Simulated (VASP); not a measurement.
A run of VASP 6.6.1:

The input INCAR:

```
  ALGO = Normal
  EDIFF = 1E-7
  ENCUT = 520
  GGA = PE
  ISIF = 2
  ISMEAR = -1
  LASPH = True
  LCHARG = True
  LELF = True
  LREAL = False
  LVHAR = True
  LWAVE = False
  NBANDS = 24
  NELM = 60
  PREC = Accurate
  SIGMA = 0.02
```

Contents of KPOINTS:

```
k-points
0
Gamma
  6 6 6
```

POSCAR

```
KMgF3
1.0
    3.9802355502      0.0000000000      0.0000000000
    0.0000000000      3.9802355502      0.0000000000
    0.0000000000      0.0000000000      3.9802355502
K Mg F
1 1 3
Direct
    0.5000000000      0.5000000000      0.5000000000
    0.0000000000      0.0000000000      0.0000000000
    0.5000000000      0.0000000000      0.0000000000
    0.0000000000      0.5000000000      0.0000000000
    0.0000000000      0.0000000000      0.5000000000
```

Potentials or basis: VASP PAW PBE potentials, release 64 (K_sv, Mg, F).

Launch:

```sh
$ cat potpaw_PBE.64/K_sv/POTCAR potpaw_PBE.64/Mg/POTCAR potpaw_PBE.64/F/POTCAR > POTCAR
$ mpirun -np 1 vasp_std > vasp.out
```

Hardware: 1 thread of Intel(R) Xeon(R) Platinum 8259CL CPU @ 2.50GHz (Skylake/Cascade Lake), on a shared host.

Task: Estimate the wall time of this run.

Result: Wall time 30 s on 1 thread of Intel(R) Xeon(R) Platinum 8259CL CPU @ 2.50GHz (Skylake/Cascade Lake), with other jobs on the host, peak memory 0.17 GiB. Counts: scf iterations 14, k points 20.
